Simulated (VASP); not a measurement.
## MgO: single point with LDA

The system is MgO.

```xyz
2
Lattice="0.0150 2.0745 2.0595 2.0745 0.0150 2.0595 2.0895 2.0895 0.0000" Properties=species:S:1:pos:R:3 pbc="T T T"
Mg    0.0000    0.0000    0.0000
O     2.0895    2.0895    2.0595
```

This cell differs from its parent crystal: strained cell.

* Program: VASP 6.6.1
* Task: single point
* Functional: LDA
* Potentials or basis: VASP PAW LDA potentials, release 64 (Mg, O)
* Cutoff: 600 eV
* k mesh: 8 × 8 × 8
* Occupations: gaussian, width 0.02 eV
* Spin: no spin polarisation

| Quantity | Value |
| --- | --- |
| Pressure | 0.7 GPa |
| Band gap on the k mesh | 5.12 eV |

Stress tensor (GPa, compression positive):
```
 0.06 -2.24  0.00
-2.24  0.06  0.00
 0.00  0.00  1.86
```

Levels at points of the mesh, in eV from the valence-band top:
```tsv
k point	band 2	band 3	band 4	band 5	band 6	band 7
(0.00, 0.00, 0.00)	-0.11	-0.07	0.00	5.12	15.51	15.81
(0.50, 0.00, 0.00)	-4.97	-0.86	-0.79	7.95	13.01	16.22
(0.50, 0.50, 0.00)	-4.42	-1.62	-1.44	8.80	10.23	13.46
(0.00, 0.00, 0.50)	-5.03	-0.78	-0.73	8.06	12.85	16.58
(0.50, 0.00, 0.50)	-4.45	-1.52	-1.48	8.90	10.23	13.35
```

Run time: 9.7 s on 1 thread of Intel(R) Xeon(R) Platinum 8259CL CPU @ 2.50GHz (Skylake/Cascade Lake), with other jobs on the host, peak memory 0.14 GiB.

Caveat: the cell differs from its parent crystal (strained cell).
